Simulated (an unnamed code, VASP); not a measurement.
**One calculation of H2CI2, two programs**

The input INCAR:

```
SYSTEM = H2CI2
PREC = Accurate ; ENCUT = 600
EDIFF = 1E-6 ; ISMEAR = 0
SIGMA = 0.02 ; LREAL = .False.
LASPH = .True. ; NELM = 100
ALGO = Normal ; ISIF = 3
LWAVE = .False. ; LCHARG = .False.
GGA = PE ; IBRION = 2
NSW = 100 ; EDIFFG = -0.005
```

The input KPOINTS:

```
Automatic mesh
0
Gamma
  6 6 6
  0 0 0
```

File POSCAR:

```
H2CI2
1.0
    0.0000000000      6.5583690178      2.5555677836
    3.9987865545      0.0000000000      2.5555677836
    3.9987865545      6.5583690178      0.0000000000
H C I
2 1 2
Direct
    0.7664260978      0.9929381023      0.2335739022
    0.9929381023      0.7664260978      0.0070618977
    0.9983980400      0.9983980400      0.0016019600
    0.3665865910      0.0916711689      0.9083288311
    0.0916711689      0.3665865910      0.6334134090
```

Input for the unnamed code:

```yaml
crystal:
  lattice:
    - [0.0, 6.5583690178, 2.5555677836]
    - [3.9987865545, 0.0, 2.5555677836]
    - [3.9987865545, 6.5583690178, 0.0]
  atoms:
    - { symbol: H, position: [0.7664260978, 0.9929381023, 0.2335739022] }
    - { symbol: H, position: [0.9929381023, 0.7664260978, 0.0070618977] }
    - { symbol: C, position: [0.99839804, 0.99839804, 0.00160196] }
    - { symbol: I, position: [0.366586591, 0.0916711689, 0.9083288311] }
    - { symbol: I, position: [0.0916711689, 0.366586591, 0.633413409] }
basis:
  ecutwfc: 420
kpoints:
  mp_grid: { grid: [6, 6, 6] }
hamiltonian:
  xc: pbe
scf:
  occupations: { method: gaussian, width: 0.02 }
output:
  forces: true
  stress: true
  eigenvalues: true
  write_density: true
  write_potential: true
  elf: true
  volumetric_format: npy
relax:
  adjacent_minimum: "off"
  f_tol: 0.005
  max_steps: 80
  cell: { stress_tol: 0.05 }
```

Alike in both runs: task relaxation of cell and atoms; functional PBE; k mesh 6 × 6 × 6; occupations gaussian, width 0.02 eV; no spin polarisation.

|  | VASP | unnamed code |
| --- | --- | --- |
| version | VASP 6.6.1 | unnamed code |
| potentials or method | VASP PAW PBE potentials, release 64 (H, C, I) | scalar-relativistic, plane waves, PAW |
| plane-wave cutoff (eV) | 600 | 420 |
| valence electrons in the cell | 20 | 40 |

```tsv
	VASP	unnamed code	unnamed code less VASP
gap on the k mesh at the Fermi level, each at its own relaxed structure (eV)	2.95	2.95	0.000
relaxed volume (Å³/atom)	27.01	27.59	+0.578
relaxed length of the cell vector where the two differ most in proportion (Å)	4.783	4.840	+0.0571
```

VASP's potentials hold 20 valence electrons a cell and the unnamed code's 40, so a difference there can come from the potentials and not from the codes.

Neither program's run includes spin-orbit coupling.

Time and hardware:

- unnamed code: 6.7 min of wall time on 1 thread of an Arm Neoverse N1, started by `dft run input.yaml --threads 1 --pin off --max-ram 2560MiB --backend cpu --events-out ev --progress --plain --runs-dir out`.

Each time is that of a single run on a host shared with other jobs, which can slow it. The unnamed code's time covers its whole relaxation, of 14 steps. The unnamed code was a development build.
